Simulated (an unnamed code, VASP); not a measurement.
**Cu in VASP and in the unnamed code**

```
Cu
1.0
    -2.88559   -2.88559    2.75216
     2.88559    2.88559    2.75216
    -2.88559    2.88559   -2.75216
Cu
8
Direct
  0.50908 0.00908 0.50000
  0.00000 0.00000 0.50000
  0.50000 0.00000 0.00000
  0.00000 0.00000 0.00000
  0.50000 0.50000 0.50000
  0.00000 0.50000 0.50000
  0.50000 0.50000 0.00000
  0.00000 0.50000 0.00000
```

Alike in both runs: task single point; functional PBEsol; k mesh 12 × 12 × 12; occupations gaussian, width 0.15 eV; no spin polarisation.

|  | VASP | unnamed code |
| --- | --- | --- |
| version | VASP 6.6.1 | unnamed code |
| potentials or method | VASP PAW PBE potentials, release 64 (Cu) | scalar-relativistic, plane waves, PAW |
| plane-wave cutoff (eV) | 520 | 420 |
| valence electrons in the cell | 88 | 152 |

The unnamed code gave:

* gap on the k mesh at the Fermi level (eV): none
* pressure (GPa): -1.4
* traceless stress, the component that is largest in VASP (GPa): -0.10
* rms of the force components (eV/Å): 0.100

Question: What did VASP give for the same quantities?

Answer: gap on the k mesh at the Fermi level (eV): none; pressure (GPa): -0.4; traceless stress, the component that is largest in VASP (GPa): -0.10; rms of the force components (eV/Å): 0.100.

VASP's potentials were made for PBE, not for PBEsol. Atom by atom the forces differ by 0.001 eV/Å (rms over components). A gap of «none» marks a metal or a gap that the smearing closes. VASP's potentials hold 88 valence electrons a cell and the unnamed code's 152, so a difference there can come from the potentials and not from the codes.

Time and hardware:

- unnamed code: 27 s of wall time on 2 threads of an Intel Xeon 6975P-C (Granite Rapids), started by `dft run input.yaml --threads 2 --pin off --max-ram 5120MiB --backend cpu --events-out ev --progress --plain --runs-dir out`.

Each time is that of a single run on a host shared with other jobs, which can slow it. A time includes anything else that the run computed. The unnamed code was a development build.
